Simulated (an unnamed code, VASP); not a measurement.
Ta2N in VASP and in the unnamed code

The input INCAR:

```
SYSTEM = Ta2N
PREC     = Accurate       ! precision mode
ENCUT    = 700            ! plane-wave cutoff, eV
EDIFF    = 1E-6           ! SCF threshold, eV
ISMEAR   = 0              ! smearing method
SIGMA    = 0.1            ! smearing width, eV
LREAL    = .False.        ! projectors in reciprocal space
LASPH    = .True.         ! aspherical terms in the spheres
NELM     = 200            ! most SCF steps
ALGO     = Normal         ! electronic algorithm
ISIF     = 2              ! what is computed and relaxed
LWAVE    = .False.        ! write WAVECAR
LCHARG   = .True.         ! write CHGCAR
LMAXMIX  = 4              ! l up to which the mixer works
LDAU     = .True.         ! DFT+U
LDAUTYPE = 2            
LDAUL    = 2 -1           ! shell
LDAUU    = 2 0            ! U, eV
LDAUJ    = 0 0          
LDAUPRINT= 1            
GGA      = PS             ! functional
LELF     = .True.         ! ELF
LVHAR    = .True.       
NBANDS   = 22             ! bands
GGA_COMPAT= .False.
```

File KPOINTS:

```
Automatic mesh
0
Gamma
  10 10 6
  0 0 0
```

POSCAR

```
Ta2N
1.0
    3.1739135059      0.0000000000      0.0000000000
   -1.5869567530      2.7486897255      0.0000000000
    0.0000000000      0.0000000000      4.9653523268
Ta N
2 1
Direct
    0.3333333333      0.6666666667      0.2547110000
    0.6666666667      0.3333333333      0.7452890000
    0.0000000000      0.0000000000      0.0000000000
```

The input input.yaml:

```yaml
crystal:
  lattice:
    - [3.1739135059, 0.0, 0.0]
    - [-1.586956753, 2.7486897255, 0.0]
    - [0.0, 0.0, 4.9653523268]
  atoms:
    - { symbol: Ta, position: [0.3333333333, 0.6666666667, 0.254711] }
    - { symbol: Ta, position: [0.6666666667, 0.3333333333, 0.745289] }
    - { symbol: "N", position: [0.0, 0.0, 0.0] }
hamiltonian:
  xc: pbesol
  pseudopotentials: { kind: paw, partial_waves: polarizable }
  hubbard: { sites: [{ species: Ta, l: d, u_eff: 2.0 }], projectors: atomic }
kpoints:
  mp_grid: { grid: [10, 10, 6] }
scf:
  occupations: { method: gaussian, width: 0.1 }
output:
  forces: true
  stress: true
  eigenvalues: true
  write_density: true
  write_potential: true
  elf: true
  volumetric_format: npy
```

Alike in both runs: task single point; functional PBEsol; k mesh 10 × 10 × 6; occupations gaussian, width 0.1 eV; no spin polarisation; Hubbard terms Ta d U = 2.0 eV.

|  | VASP | unnamed code |
| --- | --- | --- |
| version | VASP 6.6.1 | unnamed code |
| potentials or method | VASP PAW PBE potentials, release 64 (Ta_sv_GW, N) | unnamed-code PAW polarizable |
| plane-wave cutoff (eV) | 700 | 420 |
| valence electrons in the cell | 31 | 31 |

VASP gave:

| Quantity | Value |
| --- | --- |
| gap on the k mesh at the Fermi level (eV) | none |
| pressure (GPa) | -17.9 |
| traceless stress, the component that is largest in VASP (GPa) | 1.40 |
| rms of the force components (eV/Å) | 0.144 |

Question: Which values does the unnamed code return?

Answer: gap on the k mesh at the Fermi level (eV): none; pressure (GPa): -25.4; traceless stress, the component that is largest in VASP (GPa): 0.23; rms of the force components (eV/Å): 0.283.

VASP's potentials were made for PBE, not for PBEsol. The programs project onto different local orbitals, so the same U acts differently, and such runs can settle in different states. Atom by atom the forces differ by 0.139 eV/Å (rms over components). A gap of «none» marks a metal or a gap that the smearing closes.

Spin-orbit coupling is off throughout.

Time and hardware:

|  | VASP | unnamed code |
| --- | --- | --- |
| wall time | not given | 2.2 s |
| run on | 1 core | 2 threads |
| processor | Intel Xeon Platinum 8259CL (Skylake/Cascade Lake) | Intel Xeon 6975P-C (Granite Rapids) |
| launch command | `mpirun -np 1 vasp_std > vasp.out` | `dft run input.yaml --threads 2 --pin off --max-ram 5120MiB --backend cpu --events-out ev --progress --plain --runs-dir out` |

Each time is that of a single run on a shared host, so it is rough. A time includes anything else that the run computed. The unnamed code was a development build. These times show the scale of the cost.
